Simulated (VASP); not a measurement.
**Br: electric field gradients with PBE**

Br:

```
Br
1.0
    -1.90785    1.90785    1.90785
     1.90785   -1.90785    1.90785
     1.90785    1.90785   -1.90785
Br
1
Direct
  0.00000 0.00000 0.00000
```

```yaml
Program: VASP 6.6.1
Task: electric field gradients
Functional: PBE
Potentials_or_basis: VASP PAW PBE potentials, release 64 (Br)
Cutoff: 400 eV
k_mesh: 20 × 20 × 20
Occupations: fermi-dirac, width 0.05 eV
Spin: no spin polarisation
Dipole_correction: no
Further_INCAR_settings: ALGO = Normal; EDIFF = 1e-08; NBANDS = 10
```

* Pressure: -1.0 GPa
* Band gap on the k mesh: zero (an odd number of electrons rules out a gap without spin polarisation)
* Largest electric field gradient by atom: under 0.05 V/Å² on every atom

Levels at points of the mesh, in eV from the Fermi level:
```csv
k point,band 1,band 2,band 3,band 4,band 5,band 6,band 7,band 8,band 9
"(0.00, 0.00, 0.00)",-15.08,0.66,0.66,0.66,7.60,12.66,12.66,12.66,15.22
"(0.50, 0.00, 0.00)",-13.80,-4.19,-0.73,0.43,7.63,9.75,15.67,16.30,17.03
"(0.50, 0.50, 0.50)",-13.01,-2.38,-2.38,-2.38,6.64,6.64,19.44,19.44,19.44
```

Wall time 25 s on 1 thread of Intel Xeon 8481C, on a shared host, peak memory 0.17 GiB.

Caveat: an odd number of electrons without spin polarisation forces a metal; a magnetic or distorted state may lie lower.
